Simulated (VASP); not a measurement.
# P (Im-3m) in VASP: a series of runs, part 2 of 2

VASP 6.6.1.

**3. Single point, PBEsol**

This run uses another cell than the first one, of 6.11 Å³/atom.

The input, INCAR:

```
SYSTEM = P
ALGO     = Normal         ! electronic algorithm
EDIFF    = 1E-6           ! SCF threshold, eV
ENCUT    = 500            ! plane-wave cutoff, eV
GGA      = PS             ! functional
GGA_COMPAT= .FALSE.      
ISIF     = 2              ! what is computed and relaxed
ISMEAR   = -1             ! smearing method
LASPH    = .TRUE.         ! aspherical terms in the spheres
LCHARG   = .TRUE.         ! write CHGCAR
LELF     = .TRUE.         ! ELF
LREAL    = .FALSE.        ! projectors in reciprocal space
LVHAR    = .TRUE.       
LWAVE    = .FALSE.        ! write WAVECAR
NBANDS   = 8              ! bands
NELM     = 120            ! most SCF steps
PREC     = Accurate       ! precision mode
SIGMA    = 0.05           ! smearing width, eV
```

The input, KPOINTS:

```
k-points
0
G
  17 17 17
  0 0 0
```

The input, POSCAR:

```
P
1.0
   -1.1519580836      1.1519580836      1.1519580836
    1.1519580836     -1.1519580836      1.1519580836
    1.1519580836      1.1519580836     -1.1519580836
P
1
Direct
    0.0000000000      0.0000000000      0.0000000000
```

Potentials or basis: VASP PAW PBE potentials, release 64 (P).

Started as:

```
cat potpaw_PBE.64/P/POTCAR > POTCAR
mpirun -np 1 vasp_std > vasp.out
```

OUTCAR:

```text
SYSTEM = P
   EDIFF = 1E-6
   ENCUT = 500
   GGA = PS
   ISIF = 2
   ISMEAR = -1
   LASPH = .TRUE.
   LREAL = .FALSE.
   NELM = 120
   PREC = Accurate

 ion  position               nearest neighbor table
   1  0.000  0.000  0.000-

  LATTYP: Found a body centered cubic cell.
 ALAT       =     2.3039161672

  Lattice vectors:

 A1 = (  -1.1519580836,   1.1519580836,   1.1519580836)
 A2 = (   1.1519580836,  -1.1519580836,   1.1519580836)
[... 440 lines left out ...]
      6      45.6899      0.00000
      7      52.8992      0.00000
      8      53.1320      0.00000

 [... further k-points ...]

------------------------ aborting loop because EDIFF is reached ----------------------------------------

  FORCE on cell =-STRESS in cart. coord.  units (eV):
  Direction    XX          YY          ZZ          XY          YZ          ZX
  --------------------------------------------------------------------------------------
  -------------------------------------------------------------------------------------
  Total       17.1272454     17.1272454     17.1272454     -0.0000000      0.0000000      0.0000000
  in kB     4487.7440661   4487.7440661   4487.7440661     -0.0000000      0.0000000      0.0000000
  external PRESSURE =    4487.7440661 kB  Pullay stress =       0.0000000 kB

 VOLUME and BASIS-vectors are now :
 -----------------------------------------------------------------------------
  energy-cutoff  :      500.00
  volume of cell :        6.11
      direct lattice vectors                 reciprocal lattice vectors
    -1.151958084  1.151958084  1.151958084     0.000000000  0.434043571  0.434043571
     1.151958084 -1.151958084  1.151958084     0.434043571  0.000000000  0.434043571
     1.151958084  1.151958084 -1.151958084     0.434043571  0.434043571  0.000000000

 POSITION                                       TOTAL-FORCE (eV/Angst)
 -----------------------------------------------------------------------------------
      0.00000      0.00000      0.00000        -0.000000     -0.000000     -0.000000
 -----------------------------------------------------------------------------------
    total drift:                                0.000000      0.000000      0.000000

  FREE ENERGIE OF THE ION-ELECTRON SYSTEM (eV)
  ---------------------------------------------------
  free  energy   TOTEN  =         0.1315821970 eV

  energy  without entropy=        0.1342362755  energy(sigma->0) =        0.13290924
```

OSZICAR:

```text
N       E                     dE             d eps       ncg     rms          rms(c)
DAV:   1     0.301388285218E+01    0.30139E+01   -0.27882E+03  3304   0.476E+02
DAV:   2     0.522601102069E-01   -0.29616E+01   -0.28705E+01  3784   0.426E+01
DAV:   3     0.445430250375E-01   -0.77171E-02   -0.77121E-02  2952   0.219E+00
DAV:   4     0.445417838216E-01   -0.12412E-05   -0.12396E-05  3984   0.280E-02
DAV:   5     0.445417840955E-01    0.27381E-09   -0.37902E-10  3000   0.991E-05    0.197E+01
DAV:   6     0.100082662890E+00    0.55541E-01   -0.42101E-03  2768   0.478E-01    0.113E+01
DAV:   7     0.131498267723E+00    0.31416E-01   -0.86830E-03  2968   0.686E-01    0.150E-01
DAV:   8     0.131578089861E+00    0.79822E-04   -0.13969E-05  3488   0.307E-02    0.667E-02
DAV:   9     0.131582046936E+00    0.39571E-05   -0.20941E-06  3120   0.106E-02    0.284E-03
DAV:  10     0.131582197023E+00    0.15009E-06   -0.86802E-09  1552   0.807E-04
   1 F= 0.13158220E+00 E0= 0.13290924E+00  d E =-.265408E-02
```

stdout:

```text
POSCAR found type information on POSCAR P
 POSCAR found :  1 types and       1 ions
 scaLAPACK will be used
 -----------------------------------------------------------------------------
|                                                                             |
|                                                                             |
|     You enforced a specific xc type in the INCAR file but a different       |
|     I HOPE YOU KNOW WHAT YOU ARE DOING!                                     |
|                                                                             |
 -----------------------------------------------------------------------------

 LDA part: xc-table for (Slater+PW92), standard interpolation
 POSCAR, INCAR and KPOINTS ok, starting setup
 FFT: planning ... GRIDC
 FFT: planning ... GRID_SOFT
 FFT: planning ... GRID
 WAVECAR not read
 entering main loop
```

Run time: 6.9 s. Hardware: 1 thread of Intel Xeon 8481C, shared host; peak memory 0.11 GiB.

Results:

| Quantity | Value |
| --- | --- |
| Free energy | 0.1316 eV |
| Pressure | 448.8 GPa |
| Band gap on the k mesh | zero (an odd number of electrons rules out a gap without spin polarisation) |

Levels at points of the mesh, in eV from the Fermi level:
```csv
k point,band 1,band 2,band 3,band 4,band 5,band 6
"(0.00, 0.00, 0.00)",-28.34,15.20,15.20,15.20,21.06,21.06
```

Caveat: the cell stands under pressure; the PAW data sets were made with another functional, which shifts forces and pressure a little; an odd number of electrons without spin polarisation forces a metal; a magnetic or distorted state may lie lower.

**4. Single point, LDA (13.59 Å³/atom)**

This run uses another cell than the first one, of 13.59 Å³/atom.

The input, INCAR:

```
SYSTEM = P
PREC = Accurate ; ENCUT = 500
EDIFF = 1E-6 ; ISMEAR = -1
SIGMA = 0.05 ; LREAL = .False.
LASPH = .True. ; NELM = 120
ALGO = Normal ; ISIF = 2
LWAVE = .False. ; LCHARG = .True.
LELF = .True. ; LVHAR = .True.
NBANDS = 8 ; GGA_COMPAT = .False.
```

The input, KPOINTS:

```
Automatic mesh
0
Gamma
  17 17 17
  0 0 0
```

The input, POSCAR:

```
P
1.0
   -1.5032544752      1.5032544752      1.5032544752
    1.5032544752     -1.5032544752      1.5032544752
    1.5032544752      1.5032544752     -1.5032544752
P
1
Direct
    0.0000000000      0.0000000000      0.0000000000
```

Potentials or basis: VASP PAW LDA potentials, release 64 (P).

Started as:

```
cat potpaw_LDA.64/P/POTCAR > POTCAR
mpirun -np 1 vasp_std > vasp.out
```

Run time: 9.4 s. Hardware: 1 thread of Intel Xeon (Emerald Rapids), shared host; peak memory 0.12 GiB.

It converged, with:

| Property | Result |
| --- | --- |
| Free energy | -5.4782 eV |
| Pressure | -0.2 GPa |
| Band gap on the k mesh | zero (an odd number of electrons rules out a gap without spin polarisation) |

Levels at points of the mesh, in eV from the Fermi level:
```
           k point  band 1  band 2  band 3  band 4  band 5  band 6
(0.00, 0.00, 0.00)  -16.81    7.60    7.60    7.60   12.22   12.22
```

Caveat: an odd number of electrons without spin polarisation forces a metal; a magnetic or distorted state may lie lower.

**5. Single point, LDA (6.11 Å³/atom)**

This run uses another cell than the first one, of 6.11 Å³/atom.

The input, INCAR:

```
PREC = Accurate
ENCUT = 500
EDIFF = 1E-6
ISMEAR = -1
SIGMA = 0.05
LREAL = False
LASPH = True
NELM = 120
ALGO = Normal
ISIF = 2
LWAVE = False
LCHARG = False
NBANDS = 8
GGA_COMPAT = False
```

The input, KPOINTS:

```
regular mesh
0
Gamma
  17 17 17
```

The input, POSCAR:

```
P
1.0
   -1.1519580836      1.1519580836      1.1519580836
    1.1519580836     -1.1519580836      1.1519580836
    1.1519580836      1.1519580836     -1.1519580836
P
1
Direct
    0.0000000000      0.0000000000      0.0000000000
```

Started as:

```
cat potpaw_LDA.64/P/POTCAR > POTCAR
mpirun -np 1 vasp_std > vasp.out
```

Wall time 7 s (1 thread of Intel Xeon (Emerald Rapids), shared host); peak memory 0.11 GiB.

The run converged. Its results:

| Item | Value |
| --- | --- |
| Free energy | -0.3534 eV |
| Pressure | 431.7 GPa |
| Band gap on the k mesh | zero (an odd number of electrons rules out a gap without spin polarisation) |

Levels at points of the mesh, in eV from the Fermi level:
```tsv
k point	band 1	band 2	band 3	band 4	band 5	band 6
(0.00, 0.00, 0.00)	-28.20	15.05	15.05	15.05	20.81	20.81
```

Caveat: the cell stands under pressure; an odd number of electrons without spin polarisation forces a metal; a magnetic or distorted state may lie lower.

**6. Single point, LDA (6.11 Å³/atom)**

This run uses another cell than the first one, of 6.11 Å³/atom.

The input, INCAR:

```
PREC = Accurate
ENCUT = 500
EDIFF = 1E-6
ISMEAR = -1
SIGMA = 0.05
LREAL = F
LASPH = T
NELM = 120
ALGO = Normal
ISIF = 2
LWAVE = F
LCHARG = T
GGA = CA
LELF = T
LVHAR = T
NBANDS = 8
GGA_COMPAT = F
```

KPOINTS is that of step 5.

POSCAR is that of step 5.

Potentials or basis: VASP PAW LDA potentials, release 64 (P).

Started as:

```
cat potpaw_LDA.64/P/POTCAR > POTCAR
mpirun -np 1 vasp_std > vasp.out
```

Wall time 7.5 s (1 thread of Intel Xeon 8481C, shared host); peak memory 0.11 GiB.

It converged, with:

| Property | Result |
| --- | --- |
| Free energy | -0.3534 eV |
| Pressure | 431.7 GPa |
| Band gap on the k mesh | zero (an odd number of electrons rules out a gap without spin polarisation) |

Levels at points of the mesh, in eV from the Fermi level:
```
           k point  band 1  band 2  band 3  band 4  band 5  band 6  band 7  band 8
(0.00, 0.00, 0.00)  -28.20   15.05   15.05   15.05   20.81   20.81   20.81   21.83
```

Caveat: the cell stands under pressure; an odd number of electrons without spin polarisation forces a metal; a magnetic or distorted state may lie lower.

**7. Summary**

```csv
level,potentials or basis,cell,gap on the mesh (eV),pressure (GPa)
LDA,"VASP PAW LDA potentials, release 64 (P)","a = 2.196 Å, angles 109.5°, 1 atom",none,154.6
PBEsol,"VASP PAW PBE potentials, release 64 (P)","a = 1.995 Å, angles 109.5°, 1 atom",none,448.8
LDA,"VASP PAW LDA potentials, release 64 (P)","a = 2.604 Å, angles 109.5°, 1 atom",none,-0.2
LDA,"VASP PAW LDA potentials, release 64 (P)","a = 1.995 Å, angles 109.5°, 1 atom",none,431.7
```

Alike in all rows: task single point; no spin polarisation; k mesh 17 × 17 × 17; cutoff (eV) 500; smearing fermi-dirac 0.05 eV.

Caveats: an odd number of electrons without spin polarisation forces a metal; a magnetic or distorted state may lie lower; the cell stands under pressure (at least some runs); the PAW data sets were made with another functional, which shifts forces and pressure a little (at least some runs).

Absolute energies hang on the potentials; compare differences alone.
